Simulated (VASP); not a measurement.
# HBr (I4/mmm) in VASP: further runs

The runs below take HBr through single point, with PBEsol.

All numbers are computed with VASP 6.6.1; they aren't measurements. Logs are shortened: lines on timing, memory, paths and dates and some standing lists are left out, and cuts for length are marked.

**1. The cell of the first run**

It takes space group I4/mmm (No. 139, tetragonal). The conventional cell has a = 5.364 Å, b = 5.364 Å, c = 3.344 Å, α = 90.00°, β = 90.00°, γ = 90.00°. Within 2.2 Å of H (site symmetry 4/mmm) lie 2 Br at 1.67 Å. Br (site symmetry 4/mmm) has 2 H at 1.67 Å within 2.2 Å.

**2. Single point, PBEsol**

INCAR

```
SYSTEM = HBr
PREC = Accurate
ENCUT = 520
EDIFF = 1E-6
ISMEAR = 0
SIGMA = 0.02
LREAL = .False.
LASPH = .True.
NELM = 80
ALGO = Normal
ISIF = 2
LWAVE = .False.
LCHARG = .False.
GGA = PS
NBANDS = 16
```

KPOINTS

```
Automatic mesh
0
Gamma
  6 6 8
  0 0 0
```

POSCAR

```
HBr
1.0
    5.3642241396      0.0000000000      0.0000000000
    0.0000000000      5.3642241396      0.0000000000
    0.0000000000      0.0000000000      3.3440171223
H Br
2 2
Direct
    0.0000000000      0.0000000000      0.0000000000
    0.5000000000      0.5000000000      0.5000000000
    0.0000000000      0.0000000000      0.5000000000
    0.5000000000      0.5000000000      0.0000000000
```

Potentials or basis: VASP PAW PBE potentials, release 64 (H, Br).

On the command line:

```bash
$ cat potpaw_PBE.64/H/POTCAR potpaw_PBE.64/Br/POTCAR > POTCAR
$ mpirun -np 1 vasp_std > vasp.out
```

OUTCAR:

```text
SYSTEM = HBr
   PREC = Accurate
   ENCUT = 520
   EDIFF = 1E-6
   ISMEAR = 0
   LREAL = .False.
   LASPH = .True.
   NELM = 80
   ISIF = 2
   GGA = PS

 ion  position               nearest neighbor table
   1  0.000  0.000  0.000-   3 1.67   3 1.67
   2  0.500  0.500  0.500-   4 1.67   4 1.67
   3  0.000  0.000  0.500-   1 1.67   1 1.67
   4  0.500  0.500  0.000-   2 1.67   2 1.67

  LATTYP: Found a simple tetragonal cell.
 ALAT       =     5.3642241396
 C/A-ratio  =     0.6233925047

  Lattice vectors:

 A1 = (   5.3642241396,   0.0000000000,   0.0000000000)
 A2 = (   0.0000000000,   5.3642241396,   0.0000000000)
 A3 = (   0.0000000000,   0.0000000000,   3.3440171223)

Analysis of symmetry for initial positions (statically):
=====================================================================
 Subroutine PRICEL returns following result:

  LATTYP: Found a body centered tetragonal cell.
 ALAT       =     5.3642241396
 C/A-ratio  =     0.6233925047

  Lattice vectors:

 A1 = (   2.6821120698,  -2.6821120698,  -1.6720085612)
 A2 = (  -2.6821120698,   2.6821120698,  -1.6720085611)
 A3 = (   2.6821120698,   2.6821120698,   1.6720085611)

   2 primitive cells build up your supercell.

 Routine SETGRP: Setting up the symmetry group for a
 simple tetragonal supercell.

 Subroutine GETGRP returns: Found 16 space group operations
 (whereof 16 operations were pure point group operations)
 out of a pool of 16 trial point group operations.

The static configuration has the point symmetry D_4h.

Analysis of symmetry for dynamics (positions and initial velocities):
=====================================================================
 Subroutine PRICEL returns following result:

  LATTYP: Found a body centered tetragonal cell.
 ALAT       =     5.3642241396
 C/A-ratio  =     0.6233925047

  Lattice vectors:

 A1 = (   2.6821120698,  -2.6821120698,  -1.6720085612)
 A2 = (  -2.6821120698,   2.6821120698,  -1.6720085611)
 A3 = (   2.6821120698,   2.6821120698,   1.6720085611)

   2 primitive cells build up your supercell.

 Routine SETGRP: Setting up the symmetry group for a
 simple tetragonal supercell.

 Subroutine GETGRP returns: Found 16 space group operations
 (whereof 16 operations were pure point group operations)
 out of a pool of 16 trial point group operations.

The dynamic configuration has the point symmetry D_4h.

 Subroutine INISYM returns: Found 16 space group operations
 (whereof 16 operations are pure point group operations),
 and found     2 'primitive' translations

----------------------------------------------------------------------------------------

                                     Primitive cell

  volume of cell :      48.1119

  direct lattice vectors                    reciprocal lattice vectors
     2.682112070 -2.682112070 -1.672008561     0.186420249  0.000000000 -0.299041531
    -2.682112070  2.682112070 -1.672008561    -0.000000000  0.186420249 -0.299041531
     2.682112070  2.682112070  1.672008561     0.186420249  0.186420249  0.000000000

  length of vectors
     4.145245824  4.145245824  4.145245824     0.352389481  0.352389481  0.263638044

  position of ions in fractional coordinates (direct lattice)
     0.000000000  0.000000000  0.000000000
     0.500000000  0.500000000  0.000000000

  ion indices of the primitive-cell ions
   primitive index   ion index
                 1           1
                 2           3

----------------------------------------------------------------------------------------

 KPOINTS: Automatic mesh

Automatic generation of k-mesh.
 Grid dimensions read from file:
 generate k-points for:    6    6    8

 Generating k-lattice:

  Cartesian coordinates                     Fractional coordinates (reciprocal lattice)
     0.031070042  0.000000000  0.000000000     0.166666667  0.000000000  0.000000000
     0.000000000  0.031070042  0.000000000     0.000000000  0.166666667  0.000000000
     0.000000000  0.000000000  0.037380191     0.000000000  0.000000000  0.125000000

  Length of vectors
     0.031070042  0.031070042  0.037380191

  Shift w.r.t. Gamma in fractional coordinates (k-lattice)
     0.000000000  0.000000000  0.000000000

 Subroutine IBZKPT returns following result:
 ===========================================

 Found     50 irreducible k-points:

 Following reciprocal coordinates:
            Coordinates               Weight
  0.000000  0.000000  0.000000      1.000000
  0.166667  0.000000  0.000000      4.000000
  0.333333  0.000000  0.000000      4.000000
  0.500000  0.000000  0.000000      2.000000
  0.166667  0.166667  0.000000      4.000000
  0.333333  0.166667  0.000000      8.000000
[... 16 lines left out ...]
  0.333333  0.000000  0.250000      8.000000
  0.500000  0.000000  0.250000      4.000000
 [... further k-points ...]
   k-points           NKPTS =     50   k-points in BZ     NKDIM =     50   number of bands    NBANDS=     16
   number of dos      NEDOS =    301   number of ions     NIONS =      4
   total plane-waves  NPLWV =  44800
   dimension x,y,z NGX =    40 NGY =   40 NGZ =   28
   dimension x,y,z NGXF=    80 NGYF=   80 NGZF=   56
   ions per type =               2   2
   NGX,Y,Z   is equivalent  to a cutoff of  12.40, 12.40, 13.92 a.u.
   NGXF,Y,Z  is equivalent  to a cutoff of  24.79, 24.79, 27.84 a.u.
 SYSTEM =  HBr
   PREC   = accura    normal or accurate (medium, high low for compatibility)
   ISTART =      0    job   : 0-new  1-cont  2-samecut
   ICHARG =      2    charge: 1-file 2-atom 10-const
   ISPIN  =      1    spin polarized calculation?
   LNONCOLLINEAR =      F non collinear calculations
   LSORBIT =      F    spin-orbit coupling
   LASPH  =      T    aspherical Exc in radial PAW
   ENCUT  =  520.0 eV  38.22 Ry    6.18 a.u.   9.97  9.97  6.22*2*pi/ulx,y,z
   NELM   =     80;   NELMIN=  2; NELMDL= -5     # of ELM steps
   EDIFF  = 0.1E-05   stopping-criterion for ELM
   LREAL  =      F    real-space projection
   EDIFFG = 0.1E-04   stopping-criterion for IOM
   NSW    =      0    number of steps for IOM
   IBRION =     -1    ionic relax: 0-MD 1-quasi-New 2-CG
   NFREE  =      0    steps in history (QN), initial steepest desc. (CG)
   ISIF   =      2    stress and relaxation
   ISYM   =      2    0-nonsym 1-usesym 2-fastsym
   POTIM  = 0.5000    time-step for ionic-motion
   TEBEG  =    0.0;   TEEND  =   0.0 temperature during run
   PSTRESS=    0.0 pullay stress
   NELECT =      16.0000    total number of electrons
   NUPDOWN=      -1.0000    fix difference up-down
   EMIN   =  10.00;   EMAX   =-10.00  energy-range for DOS
   EFERMI =   0.00;   METHOD = LEGACY
   ISMEAR =     0;   SIGMA  =   0.02  broadening in eV -4-tet -1-fermi 0-gaus
   EFERMI_NEDOS =   21; number of points for ismear=-14 and -15
   IALGO  =     38    algorithm
   IMIX   =      4    mixing-type and parameters
     AMIX     =   0.40;   BMIX     =  1.00
     AMIX_MAG =   1.60;   BMIX_MAG =  1.00
  volume/ion in A,a.u.               =      24.06       162.34
  Fermi-wavevector in a.u.,A,eV,Ry     =   0.900231  1.701190 11.026381  0.810416
  Thomas-Fermi vector in A             =   2.023163
   LORBIT       =      0    0 simple, 1 ext, 2 COOP (PROOUT), +10 PAW based schemes
   GGA     = PS    functional components
   LHFCALC =     F    Hartree Fock is set to
   AEXX    =    0.0000 exact exchange contribution
   IVDW    =     0    specifies the selected vdW correction
   LEPSILON=     F    determine dielectric tensor
   LRPA    =     F    only Hartree local field effects (RPA)
 non-spin polarized calculation
 Gauss-broadening in eV      SIGMA  =   0.02
  energy-cutoff  :      520.00
  volume of cell :       96.22
 maximum number of plane-waves:      2616
 NGX is ok and might be reduce to    40

 number of electron      15.9999992 magnetization

 Free energy of the ion-electron system (eV)
  ---------------------------------------------------
  ext. energy  EPLUGINS =         0.00000000
  ---------------------------------------------------
  free energy    TOTEN  =       -10.09631377 eV

  energy without entropy =      -10.09631377  energy(sigma->0) =      -10.09631377

 E-fermi :  -2.3835     XC(G=0):  -7.0352

 val. band max:       -2.5100535378   @ k =   0.5000   0.5000   0.2500
 cond. band min:      -1.1560561490   @ k =   0.0000   0.0000   0.0000
 fundamental gap:      1.3539973888
 Fermi energy:        -2.3835412191

 k-point     1 :       0.0000    0.0000    0.0000
  band No.  band energies     occupation
      1     -16.8329      2.00000
      2     -16.5692      2.00000
      3      -4.0276      2.00000
      4      -4.0276      2.00000
      5      -3.0960      2.00000
      6      -2.8646      2.00000
[... 8 lines left out ...]
     15      10.7935      0.00000
     16      12.4415      0.00000

 k-point     2 :       0.1667    0.0000    0.0000
  band No.  band energies     occupation
      1     -16.8151      2.00000
      2     -16.5866      2.00000
      3      -3.9926      2.00000
      4      -3.9583      2.00000
      5      -3.0803      2.00000
      6      -2.9537      2.00000
[... 8 lines left out ...]
     15      10.3922      0.00000
     16      11.6622      0.00000

 k-point     3 :       0.3333    0.0000    0.0000
  band No.  band energies     occupation
      1     -16.7665      2.00000
      2     -16.6345      2.00000
      3      -3.8698      2.00000
      4      -3.7615      2.00000
      5      -3.2936      2.00000
      6      -3.1550      2.00000
[... 8 lines left out ...]
     15       9.5324      0.00000
     16      10.0547      0.00000
[... 362 lines left out ...]
 k-point    23 :       0.3333    0.0000    0.2500
  band No.  band energies     occupation
      1     -16.2254      2.00000
      2     -16.1119      2.00000
      3      -7.3794      2.00000
      4      -7.2674      2.00000
      5      -3.4352      2.00000
      6      -3.3482      2.00000
[... 8 lines left out ...]
     15       8.1332      0.00000
     16       8.5176      0.00000

 k-point    24 :       0.5000    0.0000    0.2500
  band No.  band energies     occupation
      1     -16.1683      2.00000
      2     -16.1683      2.00000
      3      -7.3245      2.00000
      4      -7.3245      2.00000
      5      -3.2405      2.00000
      6      -3.2405      2.00000
[... 8 lines left out ...]
     15       9.0475      0.00000
     16       9.0475      0.00000

 [... further k-points ...]

------------------------ aborting loop because EDIFF is reached ----------------------------------------

  FORCE on cell =-STRESS in cart. coord.  units (eV):
  Direction    XX          YY          ZZ          XY          YZ          ZX
  --------------------------------------------------------------------------------------
  -------------------------------------------------------------------------------------
  Total        0.0225467      0.0225467      0.0177270      0.0000000      0.0000000      0.0000000
  in kB        0.3754144      0.3754144      0.2951640      0.0000000      0.0000000      0.0000000
  external PRESSURE =       0.3486643 kB  Pullay stress =       0.0000000 kB

 VOLUME and BASIS-vectors are now :
 -----------------------------------------------------------------------------
  energy-cutoff  :      520.00
  volume of cell :       96.22
      direct lattice vectors                 reciprocal lattice vectors
     5.364224140  0.000000000  0.000000000     0.186420249  0.000000000  0.000000000
     0.000000000  5.364224140  0.000000000     0.000000000  0.186420249  0.000000000
     0.000000000  0.000000000  3.344017122     0.000000000  0.000000000  0.299041531

 POSITION                                       TOTAL-FORCE (eV/Angst)
 -----------------------------------------------------------------------------------
      0.00000      0.00000      0.00000        -0.000000      0.000000     -0.000000
      2.68211      2.68211      1.67201        -0.000000      0.000000     -0.000000
      0.00000      0.00000      1.67201        -0.000000      0.000000     -0.000000
      2.68211      2.68211      0.00000         0.000000     -0.000000      0.000000
 -----------------------------------------------------------------------------------
    total drift:                                0.000000     -0.000000     -0.000000

  FREE ENERGIE OF THE ION-ELECTRON SYSTEM (eV)
  ---------------------------------------------------
  free  energy   TOTEN  =       -10.0963137689 eV

  energy  without entropy=      -10.0963137689  energy(sigma->0) =      -10.09631377
```

It took 21 s on 1 thread of Intel Xeon 6975P-C (Granite Rapids), shared host; peak memory 0.23 GiB.

Results:

| Item | Value |
| --- | --- |
| Free energy | -10.0963 eV |
| Pressure | 0.0 GPa |
| Band gap on the k mesh | 1.35 eV |

Caveat: the PAW data sets were made with another functional, which shifts forces and pressure a little. A k mesh can miss the band edges.

**3. Single point, PBEsol (biaxial strain in the a-b plane: -1.5 %)**

INCAR

```
SYSTEM = HBr
ALGO     = Normal         ! electronic algorithm
EDIFF    = 1E-7           ! SCF threshold, eV
ENCUT    = 520            ! plane-wave cutoff, eV
GGA      = PS             ! functional
ISIF     = 2              ! what is computed and relaxed
ISMEAR   = 0              ! smearing method
LASPH    = .TRUE.         ! aspherical terms in the spheres
LCHARG   = .FALSE.        ! write CHGCAR
LREAL    = .FALSE.        ! projectors in reciprocal space
LWAVE    = .FALSE.        ! write WAVECAR
NBANDS   = 16             ! bands
NELM     = 100            ! most SCF steps
PREC     = Accurate       ! precision mode
SIGMA    = 0.02           ! smearing width, eV
```

KPOINTS

```
k-points
0
G
  6 6 8
  0 0 0
```

POSCAR, as its differences from that of step 2:

```diff
@@ -4,3 +4,3 @@
     0.0000000000      5.3642241396      0.0000000000
-    0.0000000000      0.0000000000      3.3440171223
+    0.0000000000      0.0000000000      3.3723835072
 H Br
```

Potentials or basis: VASP PAW PBE potentials, release 64 (H, Br).

On the command line:

```bash
$ cat potpaw_PBE.64/H/POTCAR potpaw_PBE.64/Br/POTCAR > POTCAR
$ mpirun -np 1 vasp_std > vasp.out
```

It took 25 s on 1 thread of Intel Xeon 6975P-C (Granite Rapids), shared host; peak memory 0.24 GiB.

It converged, with:

```yaml
Free_energy: -10.0920 eV
Pressure: -0.6 GPa
Band_gap_on_the_k_mesh: 1.26 eV
```

Stress tensor (GPa, compression positive):
```
 0.03  0.00  0.00
 0.00  0.03  0.00
 0.00  0.00 -1.75
```

Levels at points of the mesh, in eV from the valence-band top:
| k point | band 6 | band 7 | band 8 | band 9 | band 10 | band 11 |
| --- | --- | --- | --- | --- | --- | --- |
| (0.00, 0.00, 0.00) | -0.41 | -0.27 | -0.27 | 1.26 | 1.57 | 5.96 |
| (0.50, 0.00, 0.00) | -0.94 | -0.52 | -0.52 | 1.42 | 1.42 | 8.20 |
| (0.50, 0.50, 0.00) | -0.52 | -0.12 | -0.12 | 1.42 | 1.42 | 8.68 |
| (0.00, 0.00, 0.50) | -0.22 | -0.22 | -0.22 | 8.95 | 8.95 | 8.95 |
| (0.50, 0.00, 0.50) | -0.28 | -0.19 | -0.19 | 7.35 | 7.35 | 8.34 |
| (0.50, 0.50, 0.50) | -0.34 | -0.34 | -0.34 | 8.40 | 8.40 | 8.40 |

Caveat: the cell differs from its parent crystal (biaxial strain in the a-b plane: -1.5 %); the PAW data sets were made with another functional, which shifts forces and pressure a little.

**4. Single point, PBEsol**

This run uses another cell than the first one, of 24.78 Å³/atom.

INCAR

```
ALGO = Normal ; EDIFF = 1E-6
ENCUT = 520 ; GGA = PS
ISIF = 2 ; ISMEAR = 0
LASPH = T ; LCHARG = F
LREAL = F ; LWAVE = F
NBANDS = 16 ; NELM = 80
PREC = Accurate ; SIGMA = 0.02
```

KPOINTS

```
k-points
0
Gamma
  6 6 8
```

POSCAR

```
HBr
1.0
    5.4459128321      0.0000000000      0.0000000000
    0.0000000000      5.4459128321      0.0000000000
    0.0000000000      0.0000000000      3.3423027822
H Br
2 2
Direct
    0.0000000000      0.0000000000      0.0000000000
    0.5000000000      0.5000000000      0.5000000000
    0.0000000000      0.0000000000      0.5000000000
    0.5000000000      0.5000000000      0.0000000000
```

On the command line:

```bash
$ cat potpaw_PBE.64/H/POTCAR potpaw_PBE.64/Br/POTCAR > POTCAR
$ mpirun -np 1 vasp_std > vasp.out
```

Wall time 29 s (1 thread of Intel Xeon 6975P-C (Granite Rapids), shared host); peak memory 0.24 GiB.

The run converged. Its results:

| Quantity | Value |
| --- | --- |
| Free energy | -10.0971 eV |
| Pressure | 0.0 GPa |
| Band gap on the k mesh | 1.42 eV |

Stress tensor (GPa, compression positive):
```
-0.02  0.00  0.00
 0.00 -0.02  0.00
 0.00  0.00  0.12
```

Levels at points of the mesh, in eV from the valence-band top:
```csv
k point,band 4,band 5,band 6,band 7,band 8,band 9,band 10,band 11,band 12,band 13
"(0.00, 0.00, 0.00)",-1.44,-0.52,-0.32,-0.30,-0.30,1.42,1.70,5.95,7.33,9.54
"(0.50, 0.00, 0.00)",-1.06,-0.92,-0.92,-0.42,-0.42,1.56,1.56,8.15,8.15,11.03
"(0.50, 0.50, 0.00)",-1.76,-0.42,-0.42,-0.15,-0.15,1.57,1.57,8.60,8.60,10.07
"(0.00, 0.00, 0.50)",-7.09,-0.16,-0.16,-0.16,-0.16,8.93,8.93,8.93,8.93,9.18
"(0.50, 0.00, 0.50)",-7.09,-0.21,-0.21,-0.14,-0.14,7.44,7.44,8.38,8.38,11.63
"(0.50, 0.50, 0.50)",-7.08,-0.26,-0.26,-0.26,-0.26,8.41,8.41,8.41,8.41,11.36
```

Caveat: the PAW data sets were made with another functional, which shifts forces and pressure a little. A k mesh can miss the band edges.

**5. The runs side by side**

```csv
cell,gap on the mesh (eV),pressure (GPa)
"a = 5.364, b = 5.364, c = 3.344 Å, 4 atoms",1.35,0.0
"a = 5.364, b = 5.364, c = 3.372 Å, 4 atoms",1.26,-0.6
"a = 5.446, b = 5.446, c = 3.342 Å, 4 atoms",1.42,0.0
```

Alike in all rows: task single point; level PBEsol; potentials or basis VASP PAW PBE potentials, release 64 (H, Br); no spin polarisation; k mesh 6 × 6 × 8; cutoff (eV) 520; smearing gaussian 0.02 eV.

Caveats: the PAW data sets were made with another functional, which shifts forces and pressure a little.

Absolute energies hang on the potentials; compare differences alone.
